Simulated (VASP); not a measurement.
Here is a VASP 6.6.1 calculation.

The input INCAR:

```
SYSTEM = Ca3H2
PREC = Accurate ; ENCUT = 500
EDIFF = 1E-6 ; ISMEAR = 0
SIGMA = 0.1 ; LREAL = .False.
LASPH = .True. ; NELM = 120
ALGO = Normal ; ISIF = 2
LWAVE = .False. ; LCHARG = .False.
GGA = PE ; NBANDS = 24
GGA_COMPAT = .False.
```

The input KPOINTS:

```
regular mesh
0
Gamma
  8 8 8
  0 0 0
```

The input POSCAR:

```
Ca3H2
1.0
    5.0050119186      0.0000000000      0.0000000000
    0.0000000000      5.0050119186      0.0000000000
    0.0000000000      0.0000000000      5.0050119186
Ca H
3 2
Direct
    0.5000000000      0.0000000000      0.0000000000
    0.0000000000      0.5000000000      0.0000000000
    0.0000000000      0.0000000000      0.5000000000
    0.5000000000      0.5000000000      0.5000000000
    0.0000000000      0.0000000000      0.0000000000
```

Potentials or basis: VASP PAW PBE potentials, release 64 (Ca_sv, H).

Command:

```bash
$ cat potpaw_PBE.64/Ca_sv/POTCAR potpaw_PBE.64/H/POTCAR > POTCAR
$ mpirun -np 1 vasp_std > vasp.out
```

Q: Estimate the pressure.

A: 0.0 GPa.

Q: What does it give for the band gap on the k mesh?

A: Zero (bands 16 and 17 overlap by 1.75 eV).

The PBE single point behind this (5 atoms in its input) took 57 s (wall time) on one MPI rank of Intel Xeon 8481C. The host was shared with other jobs.
